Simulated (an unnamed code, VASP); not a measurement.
# Two plane-wave programs on AlNi3

```
Al Ni
1.0
     0.00000    2.71180    2.71180
     2.71180    0.00000    2.71180
     2.71180    2.71180    0.00000
Al Ni
1 3
Cartesian
  2.7118 2.7118 2.7118
  1.3559 1.3559 1.3559
  0.0000 0.0000 0.0000
  4.0677 4.0677 4.0677
```

Alike in both runs: task single point; functional PBEsol; k mesh 14 × 14 × 14; occupations gaussian, width 0.1 eV; no spin polarisation.

|  | VASP | unnamed code |
| --- | --- | --- |
| version | VASP 6.6.1 | unnamed code |
| potentials or method | VASP PAW PBE potentials, release 64 (Al, Ni) | scalar-relativistic, plane waves, PAW |
| plane-wave cutoff (eV) | 520 | 420 |
| valence electrons in the cell | 33 | 57 |

The unnamed code gave:

* gap on the k mesh at the Fermi level (eV): none
* pressure (GPa): 23.5

Task: Which values does VASP return?

Result: gap on the k mesh at the Fermi level (eV): none; pressure (GPa): 23.4.

VASP's potentials were made for PBE, not for PBEsol. A gap of «none» marks a metal or a gap that the smearing closes. VASP's potentials hold 33 valence electrons a cell and the unnamed code's 57, so a difference there can come from the potentials and not from the codes.

Time and hardware:

- unnamed code: 16 s of wall time on 1 thread of an Intel Xeon at 2.5 GHz (Skylake/Cascade Lake), started by `dft run input.yaml --threads 1 --pin off --max-ram 2560MiB --backend cpu --events-out ev --progress --plain --runs-dir out`.

Each time is that of a single run on a host shared with other jobs, which can slow it. A run may also have computed things that aren't shown. The unnamed code was a development build. These times show the scale of the cost.
